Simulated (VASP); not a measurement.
# Sn2F: relaxation of cell and atoms with PBE

Crystal: Sn2F.

```xyz
6
Lattice="5.1948 0.0000 0.0000 0.0000 5.1948 0.0000 0.0000 0.0000 5.1948" Properties=species:S:1:pos:R:3 pbc="T T T"
Sn    1.2987    1.2987    1.2987
Sn    1.2987    3.8961    3.8961
Sn    3.8961    3.8961    1.2987
Sn    3.8961    1.2987    3.8961
F     0.0000    0.0000    0.0000
F     2.5974    2.5974    2.5974
```

| Item | Value |
| --- | --- |
| Program | VASP 6.6.1 |
| Task | relaxation of cell and atoms |
| Functional | PBE |
| Potentials or basis | VASP PAW PBE potentials, release 64 (Sn_d, F) |
| Cutoff | 600 eV |
| k mesh | 4 × 4 × 4 |
| Occupations | gaussian, width 0.1 eV |
| Spin | no spin polarisation |
| Dipole correction | no |
| Further INCAR settings | ALGO = Normal; EDIFF = 1e-06; IBRION = 2; EDIFFG = -0.04; NSW = 90; ISIF = 3 |

```
Relaxed volume                        : 26.75 Å³/atom
Relaxed cell                          : a = 5.434 Å, b = 5.434 Å, c = 5.434 Å, α = 90.00°, β = 90.00°, γ = 90.00°
Space group after relaxing (to 0.1 Å) : Pn-3m (No. 224)
Energy gained by relaxing             : 68.4 meV/atom
Ionic steps                           : 3
Pressure after relaxing               : 0.0 GPa
Band gap on the k mesh                : zero (bands 35 and 36 overlap by 1.09 eV)
```

The path:
```csv
step,energy change (eV),largest force (eV/Å),pressure (GPa),volume (Å³)
1,0.0000,0.0000,7.27,140.19
2,-0.4066,0.0000,-0.53,162.81
3,-0.4101,0.0000,0.02,160.48
```

Final structure:
```
Sn F
1.0
     5.43428    0.00000    0.00000
     0.00000    5.43428    0.00000
     0.00000    0.00000    5.43428
Sn F
4 2
Direct
  0.25000 0.25000 0.25000
  0.25000 0.75000 0.75000
  0.75000 0.75000 0.25000
  0.75000 0.25000 0.75000
  0.00000 0.00000 0.00000
  0.50000 0.50000 0.50000
```

Levels at points of the mesh, in eV from the Fermi level:
| k point | band 33 | band 34 | band 35 | band 36 | band 37 | band 38 |
| --- | --- | --- | --- | --- | --- | --- |
| (0.00, 0.00, 0.00) | -2.70 | -2.70 | 0.36 | 1.16 | 1.16 | 1.16 |
| (0.50, 0.00, 0.00) | -1.39 | -1.39 | 0.09 | 0.09 | 0.67 | 0.67 |
| (0.50, 0.50, 0.00) | -1.23 | -1.23 | 0.05 | 0.05 | 0.65 | 0.65 |
| (0.50, 0.50, 0.50) | -2.47 | -2.47 | -2.47 | -0.73 | 3.24 | 3.24 |

Wall time 98 s on 1 thread of AMD EPYC 9R45 96-Core Processor (Zen 5), on a shared host, peak memory 0.26 GiB.

Caveat: spin-orbit coupling is left out, which moves the levels of the heavy elements.
